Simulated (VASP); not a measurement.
# KBr (P6_3/mmc) in VASP: G0W0 quasiparticle levels with PBEsol

Aim: the G0W0 quasiparticle levels of KBr with PBEsol.

Program: VASP 6.6.1. These are calculated values, not measurements. Logs are shortened: lines on timing, memory, paths and dates and some standing lists are left out, and cuts for length are marked.

## Step 1: The cell of the first run

The structure is hexagonal, space group P6_3/mmc (No. 194). The conventional cell has a = 5.619 Å, b = 5.619 Å, c = 6.554 Å, α = 90.00°, β = 90.00°, γ = 120.00°. Within 4.3 Å of K (site symmetry -6m2) lie 5 Br at 3.24 to 3.28 Å. Br (site symmetry -6m2) has 5 K at 3.24 to 3.28 Å within 4.3 Å.

## Step 2: G0W0 quasiparticle levels, PBEsol

File POSCAR:

```
KBr
1.0
    5.6185814494      0.0000000000      0.0000000000
   -2.8092907247      4.8658342684      0.0000000000
    0.0000000000      0.0000000000      6.5538300027
K Br
2 2
Direct
    0.3333333333      0.6666666667     -0.0625000000
    0.6666666667      0.3333333333      0.4375000000
    0.3333333333      0.6666666667      0.4375000000
    0.6666666667      0.3333333333      0.9375000000
```

File INCAR.step1:

```
SYSTEM = KBr
ALGO = Normal
EDIFF = 1E-8
ENCUT = 500
GGA = PS
ISMEAR = 0
LASPH = .True.
LCHARG = .False.
LREAL = .False.
LWAVE = .True.
NELM = 80
PREC = Accurate
SIGMA = 0.01
```

File INCAR.step2:

```
SYSTEM = KBr
ALGO = Exact
EDIFF = 1E-8
ENCUT = 500
GGA = PS
ISMEAR = 0
ISTART = 1
LASPH = .True.
LCHARG = .False.
LOPTICS = .True.
LREAL = .False.
LWAVE = .True.
NBANDS = 254
NELM = 1
PREC = Accurate
SIGMA = 0.01
```

File INCAR.step3:

```
SYSTEM = KBr
ALGO = EVGW0
EDIFF = 1E-8
ENCUT = 500
ENCUTGW = 100.0
GGA = PS
ISMEAR = 0
ISTART = 1
LASPH = .True.
LCHARG = .False.
LREAL = .False.
LWAVE = .False.
NBANDS = 254
NBANDSGW = 24
NELMGW = 1
NOMEGA = 96
OMEGAMAX = 20
PREC = Accurate
PRECFOCK = Fast
SIGMA = 0.01
```

File KPOINTS:

```
k-points
0
Gamma
  3 3 2
  0 0 0
```

Potentials or basis: VASP PAW PBE potentials, release 64 (K_sv_GW, Br_GW).

Launch:

```
cat potpaw_PBE.64/K_sv_GW/POTCAR potpaw_PBE.64/Br_GW/POTCAR > POTCAR
cp INCAR.step1 INCAR
mpirun -np 1 vasp_std > vasp.out
cp INCAR.step2 INCAR
mpirun -np 1 vasp_std > vasp.out
cp INCAR.step3 INCAR
mpirun -np 1 vasp_std > vasp.out
```

OUTCAR:

```text
SYSTEM = KBr
   EDIFF = 1E-8
   ENCUT = 500
   ENCUTGW = 100.0
   GGA = PS
   ISMEAR = 0
   ISTART = 1
   LASPH = .True.
   LREAL = .False.
   NELMGW = 1
   PREC = Accurate
   PRECFOCK = Fast

 ion  position               nearest neighbor table
   1  0.333  0.667  0.938-
   2  0.667  0.333  0.438-
   3  0.333  0.667  0.438-
   4  0.667  0.333  0.938-

  LATTYP: Found a hexagonal cell.
 ALAT       =     5.6185814494
 C/A-ratio  =     1.1664563488

  Lattice vectors:

 A1 = (   5.6185814494,   0.0000000000,   0.0000000000)
 A2 = (  -2.8092907247,   4.8658342684,   0.0000000000)
 A3 = (   0.0000000000,   0.0000000000,   6.5538300027)

Analysis of symmetry for initial positions (statically):
=====================================================================
 Subroutine PRICEL returns:
 Original cell was already a primitive cell.

 Routine SETGRP: Setting up the symmetry group for a
 hexagonal supercell.

 Subroutine GETGRP returns: Found 24 space group operations
 (whereof  6 operations were pure point group operations)
 out of a pool of 24 trial point group operations.

The static configuration has the point symmetry C_3v.
 The point group associated with its full space group is D_6h.

Analysis of symmetry for dynamics (positions and initial velocities):
=====================================================================
 Subroutine PRICEL returns:
 Original cell was already a primitive cell.

 Routine SETGRP: Setting up the symmetry group for a
 hexagonal supercell.

 Subroutine GETGRP returns: Found 24 space group operations
 (whereof  6 operations were pure point group operations)
 out of a pool of 24 trial point group operations.

The dynamic configuration has the point symmetry C_3v.
 The point group associated with its full space group is D_6h.

 Subroutine INISYM returns: Found 24 space group operations
 (whereof  6 operations are pure point group operations),
 and found     1 'primitive' translations

----------------------------------------------------------------------------------------

                                     Primitive cell

  volume of cell :     179.1757

  direct lattice vectors                    reciprocal lattice vectors
     5.618581449  0.000000000  0.000000000     0.177980867  0.102757302  0.000000000
    -2.809290725  4.865834268  0.000000000     0.000000000  0.205514603  0.000000000
     0.000000000  0.000000000  6.553830003     0.000000000  0.000000000  0.152582536

  length of vectors
     5.618581449  5.618581449  6.553830003     0.205514603  0.205514603  0.152582536

  position of ions in fractional coordinates (direct lattice)
     0.333333333  0.666666667  0.937500000
     0.666666667  0.333333333  0.437500000
     0.333333333  0.666666667  0.437500000
     0.666666667  0.333333333  0.937500000

  ion indices of the primitive-cell ions
   primitive index   ion index
                 1           1
                 2           2
                 3           3
                 4           4

----------------------------------------------------------------------------------------

 KPOINTS: k-points

Automatic generation of k-mesh.
 Grid dimensions read from file:
 generate k-points for:    3    3    2

 Generating k-lattice:

  Cartesian coordinates                     Fractional coordinates (reciprocal lattice)
     0.059326956  0.034252434  0.000000000     0.333333333  0.000000000  0.000000000
     0.000000000  0.068504868  0.000000000     0.000000000  0.333333333  0.000000000
     0.000000000  0.000000000  0.076291268     0.000000000  0.000000000  0.500000000

  Length of vectors
     0.068504868  0.068504868  0.076291268

  Shift w.r.t. Gamma in fractional coordinates (k-lattice)
     0.000000000  0.000000000  0.000000000

 Subroutine IBZKPT returns following result:
 ===========================================

 Found      6 irreducible k-points:

 Following reciprocal coordinates:
            Coordinates               Weight
  0.000000  0.000000  0.000000      1.000000
  0.333333 -0.000000  0.000000      6.000000
  0.333333  0.333333  0.000000      2.000000
  0.000000  0.000000  0.500000      1.000000
  0.333333 -0.000000  0.500000      6.000000
  0.333333  0.333333  0.500000      2.000000
   k-points           NKPTS =      6   k-points in BZ     NKDIM =     18   number of bands    NBANDS=    254
   number of dos      NEDOS =    301   number of ions     NIONS =      4
   total plane-waves  NPLWV =  84672
   dimension x,y,z NGX =    42 NGY =   42 NGZ =   48
   dimension x,y,z NGXF=    84 NGYF=   84 NGZF=   96
   ions per type =               2   2
   NGX,Y,Z   is equivalent  to a cutoff of  12.43, 12.43, 12.18 a.u.
   NGXF,Y,Z  is equivalent  to a cutoff of  24.85, 24.85, 24.35 a.u.
 SYSTEM =  KBr
   PREC   = accura    normal or accurate (medium, high low for compatibility)
   ISTART =      1    job   : 0-new  1-cont  2-samecut
   ICHARG =      0    charge: 1-file 2-atom 10-const
   ISPIN  =      1    spin polarized calculation?
   LNONCOLLINEAR =      F non collinear calculations
   LSORBIT =      F    spin-orbit coupling
   LASPH  =      T    aspherical Exc in radial PAW
   ENCUT  =  500.0 eV  36.75 Ry    6.06 a.u.  10.24 10.24 11.95*2*pi/ulx,y,z
   NELM   =     60;   NELMIN=  2; NELMDL=  0     # of ELM steps
   EDIFF  = 0.1E-07   stopping-criterion for ELM
   LREAL  =      F    real-space projection
   EDIFFG = 0.1E-06   stopping-criterion for IOM
   NSW    =      0    number of steps for IOM
   IBRION =     -1    ionic relax: 0-MD 1-quasi-New 2-CG
   NFREE  =      0    steps in history (QN), initial steepest desc. (CG)
   ISIF   =      0    stress and relaxation
   ISYM   =      3    0-nonsym 1-usesym 2-fastsym
   POTIM  = 0.5000    time-step for ionic-motion
   TEBEG  =    0.0;   TEEND  =   0.0 temperature during run
   PSTRESS=    0.0 pullay stress
   NELECT =      32.0000    total number of electrons
   NUPDOWN=      -1.0000    fix difference up-down
   EMIN   =  10.00;   EMAX   =-10.00  energy-range for DOS
   EFERMI =   0.00;   METHOD = LEGACY
   ISMEAR =     0;   SIGMA  =   0.01  broadening in eV -4-tet -1-fermi 0-gaus
   EFERMI_NEDOS =   21; number of points for ismear=-14 and -15
   IALGO  =     38    algorithm
   IMIX   =      4    mixing-type and parameters
     AMIX     =   0.40;   BMIX     =  1.00
     AMIX_MAG =   1.60;   BMIX_MAG =  1.00
  volume/ion in A,a.u.               =      44.79       302.28
  Fermi-wavevector in a.u.,A,eV,Ry     =   0.921931  1.742197 11.564365  0.849957
  Thomas-Fermi vector in A             =   2.047402
   LORBIT       =      0    0 simple, 1 ext, 2 COOP (PROOUT), +10 PAW based schemes
   GGA     = PS    functional components
   LHFCALC =     T    Hartree Fock is set to
   PRECFOCK=fast      Normal, Fast or Accurate (Low or Medium for compatibility)
   ENCUT4O =  -1.0   cutoff for four orbital integrals eV
   NKREDX  =     1    reduce k-point grid by
   NKREDY  =     1    reduce k-point grid by
   NKREDZ  =     1    reduce k-point grid by
   AEXX    =    1.0000 exact exchange contribution
   HFSCREEN=    0.0000 screening length (either q_TF or 0.3 A-1)
   HFSCREENC=   0.0000 screening length for correlation (either q_TF or 0.3 A-1)
   ENCUTFOCK=  -1.0 apply spherical cutoff to Coloumb kernel
   IVDW    =     0    specifies the selected vdW correction
   LEPSILON=     F    determine dielectric tensor
   LRPA    =     F    only Hartree local field effects (RPA)
   LRPAFORCE           =     F    calculate RPA forces
   ENCUTGW             = 100.0    cutoff for response function in eV
   ENCUTGWSOFT         =  80.0    soft cutoff for Coulomb kernel in GW response function in eV
   ENCUTLF             =  -1.0    cutoff for local field effects
   NELMGW              =     1    number of iterations in solving QP/BSE equation
   NELMHF              =     1    number of iterations in the inner HF iteration
   NKREDLFX            =     1    NKREDLFY  =   1   NKREDLFZ  =   1
 non-spin polarized calculation
 Gauss-broadening in eV      SIGMA  =   0.01
  energy-cutoff  :      500.00
  volume of cell :      179.18
 maximum number of plane-waves:      4568
 NGX is ok and might be reduce to    42
  NGX = 24; NGY = 24; NGZ = 28
   NGX = 21   NGY = 21   NGZ = 23
 maximum number of plane-waves:       410
 NGX is ok and might be reduce to    18

 QP shifts <psi_nk| G(iteration)W_0 |psi_nk>: iteration 1
 for sc-GW calculations column KS-energies equals QP-energies in previous step
 and V_xc(KS)=  KS-energies - (<T + V_ion + V_H > + <T+V_H+V_ion>^1  + <V_x>^1)

 k-point   1 :       0.0000    0.0000    0.0000
  band No.  KS-energies  QP-energies   sigma(KS)   V_xc(KS)     V^pw_x(r,r')   Z            occupation Imag(sigma)

      1     -29.4498     -31.4397     -21.5775     -18.3505     -30.7023       0.6166       2.0000       0.4065
      2     -29.4431     -31.4440     -21.5837     -18.3626     -30.7126       0.6212       2.0000       0.4069
      3     -13.9218     -15.3054     -15.9290     -14.0249     -22.1726       0.7266       2.0000       1.1756
      4     -13.8385     -15.1970     -15.9761     -14.1334     -22.2265       0.7373       2.0000       1.1661
      5     -13.0633     -16.1470     -21.3741     -17.5101     -24.4574       0.7981       2.0000       0.0875
      6     -13.0411     -16.1310     -21.4697     -17.6017     -24.5242       0.7988       2.0000       0.0778
[... 16 lines left out ...]
     23       6.5670       7.7835      -5.5431      -6.9816      -2.9214       0.8457       0.0000      -0.0490
     24       7.1810       7.8717      -4.9006      -5.7291      -2.2795       0.8337       0.0000      -0.0626

 k-point   2 :       0.3333   -0.0000    0.0000
  band No.  KS-energies  QP-energies   sigma(KS)   V_xc(KS)     V^pw_x(r,r')   Z            occupation Imag(sigma)

      1     -29.4480     -31.4389     -21.5779     -18.3538     -30.7050       0.6175       2.0000       0.4054
      2     -29.4441     -31.4430     -21.5815     -18.3608     -30.7109       0.6206       2.0000       0.4056
      3     -14.0026     -15.5439     -16.3571     -14.2523     -22.3451       0.7323       2.0000       1.0783
      4     -13.9627     -15.5622     -16.4405     -14.3375     -22.3927       0.7606       2.0000       1.0658
      5     -13.0487     -16.1389     -21.4509     -17.5803     -24.5079       0.7984       2.0000       0.0800
      6     -13.0452     -16.1269     -21.4127     -17.5531     -24.4944       0.7985       2.0000       0.0852
[... 16 lines left out ...]
     23       6.6857       8.2542      -5.9670      -7.8228      -3.2456       0.8452       0.0000      -0.0492
     24       6.9128       8.4073      -6.2375      -8.0226      -3.4411       0.8372       0.0000      -0.0538

 k-point   3 :       0.3333    0.3333    0.0000
  band No.  KS-energies  QP-energies   sigma(KS)   V_xc(KS)     V^pw_x(r,r')   Z            occupation Imag(sigma)

      1     -29.4459     -31.4408     -21.5792     -18.3576     -30.7082       0.6192       2.0000       0.4049
      2     -29.4459     -31.4408     -21.5792     -18.3576     -30.7082       0.6192       2.0000       0.4049
      3     -14.0252     -15.6408     -16.5274     -14.3527     -22.4173       0.7429       2.0000       1.0415
      4     -14.0252     -15.6408     -16.5274     -14.3527     -22.4173       0.7429       2.0000       1.0415
      5     -13.0590     -16.1483     -21.4235     -17.5494     -24.4828       0.7974       2.0000       0.0828
      6     -13.0215     -16.1057     -21.4633     -17.6089     -24.5429       0.8002       2.0000       0.0822
[... 16 lines left out ...]
     23       6.4567       7.9321      -5.6366      -7.3693      -3.0329       0.8515       0.0000      -0.0461
     24       7.6857       9.9853      -7.4590     -10.2127      -4.4614       0.8351       0.0000      -0.0548

 k-point   4 :       0.0000    0.0000    0.5000
  band No.  KS-energies  QP-energies   sigma(KS)   V_xc(KS)     V^pw_x(r,r')   Z            occupation Imag(sigma)

      1     -29.4463     -31.4385     -21.5804     -18.3567     -30.7075       0.6180       2.0000       0.4057
      2     -29.4463     -31.4385     -21.5804     -18.3567     -30.7075       0.6180       2.0000       0.4057
      3     -13.9953     -15.5976     -16.4345     -14.2991     -22.3744       0.7504       2.0000       1.0671
      4     -13.9953     -15.5976     -16.4345     -14.2991     -22.3744       0.7504       2.0000       1.0671
      5     -13.0250     -16.1217     -21.5023     -17.6377     -24.5545       0.8013       2.0000       0.0757
      6     -13.0250     -16.1217     -21.5023     -17.6377     -24.5545       0.8013       2.0000       0.0757
[... 16 lines left out ...]
     23       7.2440       9.2074      -6.8896      -9.2464      -3.9629       0.8331       0.0000      -0.0567
     24       7.2440       9.2074      -6.8896      -9.2464      -3.9629       0.8331       0.0000      -0.0567

 k-point   5 :       0.3333   -0.0000    0.5000
  band No.  KS-energies  QP-energies   sigma(KS)   V_xc(KS)     V^pw_x(r,r')   Z            occupation Imag(sigma)

      1     -29.4460     -31.4407     -21.5794     -18.3574     -30.7082       0.6191       2.0000       0.4046
      2     -29.4460     -31.4407     -21.5794     -18.3574     -30.7082       0.6191       2.0000       0.4046
      3     -14.0785     -15.7683     -16.6670     -14.4025     -22.4604       0.7462       2.0000       1.0084
      4     -14.0785     -15.7683     -16.6670     -14.4025     -22.4604       0.7462       2.0000       1.0084
      5     -13.0288     -16.1234     -21.4932     -17.6268     -24.5478       0.8004       2.0000       0.0775
      6     -13.0288     -16.1234     -21.4932     -17.6268     -24.5478       0.8004       2.0000       0.0775
[... 16 lines left out ...]
     23       6.9282       8.6237      -6.6343      -8.6585      -3.7819       0.8377       0.0000      -0.0505
     24       6.9282       8.6237      -6.6343      -8.6585      -3.7819       0.8377       0.0000      -0.0505

 k-point   6 :       0.3333    0.3333    0.5000
  band No.  KS-energies  QP-energies   sigma(KS)   V_xc(KS)     V^pw_x(r,r')   Z            occupation Imag(sigma)

      1     -29.4458     -31.4425     -21.5789     -18.3578     -30.7084       0.6199       2.0000       0.4040
      2     -29.4458     -31.4425     -21.5789     -18.3578     -30.7084       0.6199       2.0000       0.4040
      3     -14.1149     -15.8376     -16.7438     -14.4342     -22.4889       0.7459       2.0000       0.9879
      4     -14.1149     -15.8376     -16.7438     -14.4342     -22.4889       0.7459       2.0000       0.9879
      5     -13.0353     -16.1247     -21.4759     -17.6070     -24.5326       0.7985       2.0000       0.0798
      6     -13.0353     -16.1247     -21.4759     -17.6070     -24.5326       0.7985       2.0000       0.0798
[... 16 lines left out ...]
     23       6.8307       8.2784      -6.8425      -8.5884      -3.9581       0.8292       0.0000      -0.0555
     24       6.8307       8.2784      -6.8425      -8.5884      -3.9581       0.8292       0.0000      -0.0555
```

Wall time 20 min (1 thread of AMD EPYC 9R45 (Zen 5), shared host); peak memory 3.4 GiB.

Results:

```yaml
Quasiparticle_gap: 6.71 eV
Least_direct_quasiparticle_gap: 6.71 eV
Band_gap_of_the_starting_levels_on_the_mesh: 4.17 eV
Least_direct_gap_of_the_starting_levels_on_the_mesh: 4.17 eV
```

Caveat: the k points lie up to 0.48 Å⁻¹ apart; bands, screening cutoff and mesh are small and nothing is extrapolated, so the quasiparticle values aren't converged; the structure was generated, so it needn't be the stable form of KBr.
